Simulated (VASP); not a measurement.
**CdSe: G0W0 quasiparticle levels with PBE**

The system is CdSe.

```
Cd Se
1.0
     0.00000    3.09846    3.02030
     3.09846    0.00000    3.02030
     3.09846    3.09846    0.00000
Cd Se
1 1
Direct
  0.00000 0.00000 0.00000
  0.25000 0.25000 0.25000
```

```json
{
 "Program": "VASP 6.6.1",
 "Task": "G0W0 quasiparticle levels",
 "Functional": "PBE",
 "Potentials or basis": "VASP PAW PBE potentials, release 64 (Cd_GW, Se_GW)",
 "Cutoff": "500 eV",
 "k mesh": "4 × 4 × 4",
 "Occupations": "gaussian, width 0.01 eV",
 "Spin": "no spin polarisation",
 "Dipole correction": "no",
 "GW scheme": "G0W0",
 "GW iterations": "1",
 "Cutoff of the response function": "150",
 "Frequency points": "96",
 "Empty bands": "241",
 "Further INCAR settings": "ALGO = EVGW0; EDIFF = 1e-08; NBANDS = 250"
}
```

```json
{
  "Quasiparticle gap": "1.12 eV",
  "Least direct quasiparticle gap": "1.12 eV",
  "Band gap of the starting levels on the mesh": "0.47 eV",
  "Least direct gap of the starting levels on the mesh": "0.47 eV"
}
```

Wall time 28 min on 1 thread of Intel Xeon 8259CL, with other jobs on the host, peak memory 0.81 GiB.

Caveat: the k points lie up to 0.44 Å⁻¹ apart; bands, screening cutoff and mesh are small and nothing is extrapolated, so the quasiparticle values aren't converged; the structure was generated, so it needn't be the stable form of CdSe.
